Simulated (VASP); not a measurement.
# MoS2 in VASP: single point with PBE

Aim: the single point of MoS2 with PBE.

Program: VASP 6.6.1. These are calculated values, not measurements. Logs are shortened: lines on timing, memory, paths and dates and some standing lists are left out, and cuts for length are marked.

**1. The cell of the first run**

The cell holds a slab with vacuum, 3 atoms: a = 3.185 Å, b = 3.185 Å, c = 18.949 Å, α = 90.00°, β = 90.00°, γ = 120.00°.

**2. Single point, PBE**

POSCAR reads:

```
MoS2
1.0
    3.1845190770      0.0000000000      0.0000000000
   -1.5922595385      2.7578744195      0.0000000000
    0.0000000000      0.0000000000     18.9492877439
Mo S
1 2
Direct
    0.6666666667      0.3333333333      0.0000000000
    0.0000000000      0.0000000000      0.9175169635
    0.0000000000      0.0000000000      0.0824830365
```

INCAR.step1 reads:

```
PREC = Accurate ; ENCUT = 520
EDIFF = 1E-6 ; ISMEAR = 0
SIGMA = 0.02 ; LREAL = F
LASPH = T ; NELM = 80
ALGO = Normal ; ISIF = 2
LWAVE = F ; LCHARG = T
LMAXMIX = 4 ; GGA = PE
NBANDS = 20
```

KPOINTS.step1 reads:

```
regular mesh
0
Gamma
  12 12 2
```

INCAR.step2 reads:

```
PREC = Accurate ; ENCUT = 520
EDIFF = 1E-6 ; ISMEAR = -5
SIGMA = 0.02 ; LREAL = F
LASPH = T ; NELM = 80
ALGO = Normal ; ISIF = 2
LWAVE = F ; LCHARG = F
LMAXMIX = 4 ; GGA = PE
LORBIT = 11 ; NBANDS = 20
NEDOS = 2001 ; ICHARG = 11
```

KPOINTS.step2 reads:

```
regular mesh
0
Gamma
  18 18 3
```

Potentials or basis: VASP PAW PBE potentials, release 64 (Mo_sv, S).

Launch:

```console
$ cat potpaw_PBE.64/Mo_sv/POTCAR potpaw_PBE.64/S/POTCAR > POTCAR
$ cp INCAR.step1 INCAR
$ cp KPOINTS.step1 KPOINTS
$ mpirun -np 1 vasp_std > vasp.out
$ cp INCAR.step2 INCAR
$ cp KPOINTS.step2 KPOINTS
$ mpirun -np 1 vasp_std > vasp.out
```

OUTCAR:

```text
PREC = Accurate
   ENCUT = 520
   EDIFF = 1E-6
   ISMEAR = -5
   LREAL = F
   LASPH = T
   NELM = 80
   ISIF = 2
   GGA = PE
   LORBIT = 11
   ICHARG = 11

 ion  position               nearest neighbor table
   1  0.667  0.333  0.000-   2 2.41   3 2.41   2 2.41   3 2.41   2 2.41   3 2.41
   2  0.000  0.000  0.918-   1 2.41   1 2.41   1 2.41
   3  0.000  0.000  0.082-   1 2.41   1 2.41   1 2.41

  LATTYP: Found a hexagonal cell.
 ALAT       =     3.1845190770
 C/A-ratio  =     5.9504393868

  Lattice vectors:

 A1 = (   3.1845190770,   0.0000000000,   0.0000000000)
 A2 = (  -1.5922595385,   2.7578744195,   0.0000000000)
 A3 = (   0.0000000000,   0.0000000000,  18.9492877439)

Analysis of symmetry for initial positions (statically):
=====================================================================
 Subroutine PRICEL returns:
 Original cell was already a primitive cell.

 Routine SETGRP: Setting up the symmetry group for a
 hexagonal supercell.

 Subroutine GETGRP returns: Found 12 space group operations
 (whereof 12 operations were pure point group operations)
 out of a pool of 24 trial point group operations.

The static configuration has the point symmetry D_3h.

Analysis of symmetry for dynamics (positions and initial velocities):
=====================================================================
 Subroutine PRICEL returns:
 Original cell was already a primitive cell.

 Routine SETGRP: Setting up the symmetry group for a
 hexagonal supercell.

 Subroutine GETGRP returns: Found 12 space group operations
 (whereof 12 operations were pure point group operations)
 out of a pool of 24 trial point group operations.

The dynamic configuration has the point symmetry D_3h.

 Subroutine INISYM returns: Found 12 space group operations
 (whereof 12 operations are pure point group operations),
 and found     1 'primitive' translations

----------------------------------------------------------------------------------------

                                     Primitive cell

  volume of cell :     166.4222

  direct lattice vectors                    reciprocal lattice vectors
     3.184519077  0.000000000  0.000000000     0.314019158  0.181299046  0.000000000
    -1.592259539  2.757874419  0.000000000     0.000000000  0.362598091  0.000000000
     0.000000000  0.000000000 18.949287744     0.000000000  0.000000000  0.052772432

  length of vectors
     3.184519077  3.184519077 18.949287744     0.362598091  0.362598091  0.052772432

  position of ions in fractional coordinates (direct lattice)
     0.666666667  0.333333333  0.000000000
     0.000000000  0.000000000  0.917516963
     0.000000000  0.000000000  0.082483037

  ion indices of the primitive-cell ions
   primitive index   ion index
                 1           1
                 2           2
                 3           3

----------------------------------------------------------------------------------------

 KPOINTS: regular mesh

Automatic generation of k-mesh.
 Grid dimensions read from file:
 generate k-points for:   18   18    3

 Generating k-lattice:

  Cartesian coordinates                     Fractional coordinates (reciprocal lattice)
     0.017445509  0.010072169  0.000000000     0.055555556  0.000000000  0.000000000
     0.000000000  0.020144338  0.000000000     0.000000000  0.055555556  0.000000000
     0.000000000  0.000000000  0.017590811     0.000000000  0.000000000  0.333333333

  Length of vectors
     0.020144338  0.020144338  0.017590811

  Shift w.r.t. Gamma in fractional coordinates (k-lattice)
     0.000000000  0.000000000  0.000000000

 TETIRR: Found    828 inequivalent tetrahedra from     5832

 Subroutine IBZKPT returns following result:
 ===========================================

 Found     74 irreducible k-points:

 Following reciprocal coordinates:
            Coordinates               Weight
  0.000000  0.000000  0.000000      1.000000
  0.055556  0.000000  0.000000      6.000000
  0.111111  0.000000  0.000000      6.000000
  0.166667  0.000000  0.000000      6.000000
  0.222222  0.000000  0.000000      6.000000
  0.277778  0.000000  0.000000      6.000000
[... 16 lines left out ...]
  0.333333  0.111111  0.000000     12.000000
  0.388889  0.111111  0.000000     12.000000
 [... further k-points ...]
   k-points           NKPTS =     74   k-points in BZ     NKDIM =     74   number of bands    NBANDS=     20
   number of dos      NEDOS =   2001   number of ions     NIONS =      3
   total plane-waves  NPLWV =  82944
   dimension x,y,z NGX =    24 NGY =   24 NGZ =  144
   dimension x,y,z NGXF=    48 NGYF=   48 NGZF=  288
   ions per type =               1   2
   NGX,Y,Z   is equivalent  to a cutoff of  12.53, 12.53, 12.63 a.u.
   NGXF,Y,Z  is equivalent  to a cutoff of  25.06, 25.06, 25.27 a.u.
 SYSTEM =  unknown system
   PREC   = accura    normal or accurate (medium, high low for compatibility)
   ISTART =      0    job   : 0-new  1-cont  2-samecut
   ICHARG =     11    charge: 1-file 2-atom 10-const
   ISPIN  =      1    spin polarized calculation?
   LNONCOLLINEAR =      F non collinear calculations
   LSORBIT =      F    spin-orbit coupling
   LASPH  =      T    aspherical Exc in radial PAW
   ENCUT  =  520.0 eV  38.22 Ry    6.18 a.u.   5.92  5.92 35.23*2*pi/ulx,y,z
   NELM   =     80;   NELMIN=  2; NELMDL=  0     # of ELM steps
   EDIFF  = 0.1E-05   stopping-criterion for ELM
   LREAL  =      F    real-space projection
   EDIFFG = 0.1E-04   stopping-criterion for IOM
   NSW    =      0    number of steps for IOM
   IBRION =     -1    ionic relax: 0-MD 1-quasi-New 2-CG
   NFREE  =      0    steps in history (QN), initial steepest desc. (CG)
   ISIF   =      2    stress and relaxation
   ISYM   =      2    0-nonsym 1-usesym 2-fastsym
   POTIM  = 0.5000    time-step for ionic-motion
   TEBEG  =    0.0;   TEEND  =   0.0 temperature during run
   PSTRESS=    0.0 pullay stress
   NELECT =      26.0000    total number of electrons
   NUPDOWN=      -1.0000    fix difference up-down
   EMIN   =  10.00;   EMAX   =-10.00  energy-range for DOS
   EFERMI =   0.00;   METHOD = LEGACY
   ISMEAR =    -5;   SIGMA  =   0.02  broadening in eV -4-tet -1-fermi 0-gaus
   EFERMI_NEDOS =   21; number of points for ismear=-14 and -15
   IALGO  =     38    algorithm
   IMIX   =      4    mixing-type and parameters
     AMIX     =   0.40;   BMIX     =  1.00
     AMIX_MAG =   1.60;   BMIX_MAG =  1.00
  volume/ion in A,a.u.               =      55.47       374.36
  Fermi-wavevector in a.u.,A,eV,Ry     =   0.881716  1.666202 10.577491  0.777424
  Thomas-Fermi vector in A             =   2.002250
   LORBIT       =     11    0 simple, 1 ext, 2 COOP (PROOUT), +10 PAW based schemes
   GGA     = PE    functional components
   LHFCALC =     F    Hartree Fock is set to
   AEXX    =    0.0000 exact exchange contribution
   IVDW    =     0    specifies the selected vdW correction
   LEPSILON=     F    determine dielectric tensor
   LRPA    =     F    only Hartree local field effects (RPA)
 non-spin polarized calculation
 Fermi weights with tetrahedron method with Bloechl corrections
  energy-cutoff  :      520.00
  volume of cell :      166.42
 maximum number of plane-waves:      4517
 NGX is ok and might be reduce to    24

 number of electron      26.0000000 magnetization

 Free energy of the ion-electron system (eV)
  ---------------------------------------------------
  ext. energy  EPLUGINS =         0.00000000
  ---------------------------------------------------
  free energy    TOTEN  =       -21.85278181 eV

  energy without entropy =      -21.85278181  energy(sigma->0) =      -21.85278181

 E-fermi :  -1.8036     XC(G=0):  -4.0301

 val. band max:       -1.8168935712   @ k =   0.0000   0.0000   0.3333
 cond. band min:      -0.1464459184   @ k =   0.3333   0.3333   0.0000
 fundamental gap:      1.6704476528
 Fermi energy:        -1.8035683792

 k-point     1 :       0.0000    0.0000    0.0000
  band No.  band energies     occupation
      1     -62.6823      2.00000
      2     -36.8201      2.00000
      3     -36.6177      2.00000
      4     -36.6177      2.00000
      5     -15.8768      2.00000
      6     -14.5805      2.00000
[... 12 lines left out ...]
     19       3.8150      0.00000
     20       4.3745      0.00000

 k-point     2 :       0.0556    0.0000    0.0000
  band No.  band energies     occupation
      1     -62.6812      2.00000
      2     -36.8179      2.00000
      3     -36.6291      2.00000
      4     -36.6203      2.00000
      5     -15.8311      2.00000
      6     -14.5617      2.00000
[... 12 lines left out ...]
     19       3.8755      0.00000
     20       4.5356      0.00000

 k-point     3 :       0.1111    0.0000    0.0000
  band No.  band energies     occupation
      1     -62.6780      2.00000
      2     -36.8115      2.00000
      3     -36.6618      2.00000
      4     -36.6278      2.00000
      5     -15.6972      2.00000
      6     -14.5064      2.00000
[... 12 lines left out ...]
     19       4.0540      0.00000
     20       4.8571      0.00000

 k-point     4 :       0.1667    0.0000    0.0000
  band No.  band energies     occupation
      1     -62.6731      2.00000
      2     -36.8017      2.00000
      3     -36.7116      2.00000
      4     -36.6392      2.00000
      5     -15.4847      2.00000
      6     -14.4189      2.00000
[... 12 lines left out ...]
     19       4.3433      0.00000
     20       5.1862      0.00000

 k-point     5 :       0.2222    0.0000    0.0000
  band No.  band energies     occupation
      1     -62.6670      2.00000
      2     -36.7897      2.00000
      3     -36.7722      2.00000
      4     -36.6531      2.00000
      5     -15.2095      2.00000
      6     -14.3061      2.00000
[... 12 lines left out ...]
     19       4.7311      0.00000
     20       5.5723      0.00000

 k-point     6 :       0.2778    0.0000    0.0000
  band No.  band energies     occupation
      1     -62.6606      2.00000
      2     -36.8359      2.00000
      3     -36.7768      2.00000
      4     -36.6679      2.00000
      5     -14.8954      2.00000
      6     -14.1786      2.00000
[... 12 lines left out ...]
     19       5.1911      0.00000
     20       6.0216      0.00000

 k-point     7 :       0.3333    0.0000    0.0000
  band No.  band energies     occupation
      1     -62.6545      2.00000
      2     -36.8953      2.00000
      3     -36.7647      2.00000
      4     -36.6818      2.00000
      5     -14.5746      2.00000
      6     -14.0507      2.00000
[... 12 lines left out ...]
     19       5.6513      0.00000
     20       6.0655      0.00000
[... 277 lines left out ...]
 k-point    20 :       0.1667    0.1111    0.0000
  band No.  band energies     occupation
      1     -62.6647      2.00000
      2     -36.7876      2.00000
      3     -36.7850      2.00000
      4     -36.6668      2.00000
      5     -15.0978      2.00000
      6     -14.2592      2.00000
[... 12 lines left out ...]
     19       4.9015      0.00000
     20       5.7756      0.00000

 k-point    21 :       0.2222    0.1111    0.0000
  band No.  band energies     occupation
      1     -62.6586      2.00000
      2     -36.8427      2.00000
      3     -36.7729      2.00000
      4     -36.6855      2.00000
      5     -14.7959      2.00000
      6     -14.1354      2.00000
[... 12 lines left out ...]
     19       5.3645      0.00000
     20       6.2530      0.00000

 k-point    22 :       0.2778    0.1111    0.0000
  band No.  band energies     occupation
      1     -62.6529      2.00000
      2     -36.8940      2.00000
      3     -36.7615      2.00000
      4     -36.7032      2.00000
      5     -14.4887      2.00000
      6     -14.0107      2.00000
[... 12 lines left out ...]
     19       5.8607      0.00000
     20       6.3070      0.00000

 k-point    23 :       0.3333    0.1111    0.0000
  band No.  band energies     occupation
      1     -62.6483      2.00000
      2     -36.9354      2.00000
      3     -36.7522      2.00000
      4     -36.7176      2.00000
      5     -14.2169      2.00000
      6     -13.9019      2.00000
[... 12 lines left out ...]
     19       6.3084      0.00000
     20       6.3149      0.00000

 k-point    24 :       0.3889    0.1111    0.0000
  band No.  band energies     occupation
      1     -62.6452      2.00000
      2     -36.9623      2.00000
      3     -36.7462      2.00000
      4     -36.7269      2.00000
      5     -14.0266      2.00000
      6     -13.8270      2.00000
[... 12 lines left out ...]
     19       6.6918      0.00000
     20       6.7234      0.00000

 [... further k-points ...]

------------------------ aborting loop because EDIFF is reached ----------------------------------------

  FORCE on cell =-STRESS in cart. coord.  units (eV):
  Direction    XX          YY          ZZ          XY          YZ          ZX
  --------------------------------------------------------------------------------------
  -------------------------------------------------------------------------------------
  Total       -0.0361845     -0.0361845     -0.0730023      0.0000000     -0.0000000     -0.0000000
  in kB       -0.3483546     -0.3483546     -0.7028068      0.0000000     -0.0000000     -0.0000000
  external PRESSURE =      -0.4665053 kB  Pullay stress =       0.0000000 kB

 VOLUME and BASIS-vectors are now :
 -----------------------------------------------------------------------------
  energy-cutoff  :      520.00
  volume of cell :      166.42
      direct lattice vectors                 reciprocal lattice vectors
     3.184519077  0.000000000  0.000000000     0.314019158  0.181299046  0.000000000
    -1.592259539  2.757874419  0.000000000     0.000000000  0.362598091  0.000000000
     0.000000000  0.000000000 18.949287744     0.000000000  0.000000000  0.052772432

 POSITION                                       TOTAL-FORCE (eV/Angst)
 -----------------------------------------------------------------------------------
      1.59226      0.91929      0.00000         0.000000     -0.000000      0.000000
      0.00000      0.00000     17.38629        -0.000000      0.000000      0.016055
      0.00000      0.00000      1.56299        -0.000000      0.000000     -0.016055
 -----------------------------------------------------------------------------------
    total drift:                               -0.002515      0.001452      0.000000

  FREE ENERGIE OF THE ION-ELECTRON SYSTEM (eV)
  ---------------------------------------------------
  free  energy   TOTEN  =       -21.8527818089 eV

  energy  without entropy=      -21.8527818089  energy(sigma->0) =      -21.85278181

 total charge

# of ion       s       p       d       tot
------------------------------------------
    1        2.288   6.216   3.928  12.432
    2        1.363   2.337   0.000   3.700
    3        1.363   2.337   0.000   3.700
--------------------------------------------------
tot          5.014  10.890   3.928  19.832
```

Wall time 4.1 min (1 thread of Intel Xeon Platinum 8488C (Sapphire Rapids), shared host); peak memory 0.4 GiB.

What came out:

| Item | Value |
| --- | --- |
| Valence electrons inside the program's atomic spheres | Mo 12.43; S 3.70 |

Caveat: there is no dipole correction, which matters where the two faces differ.
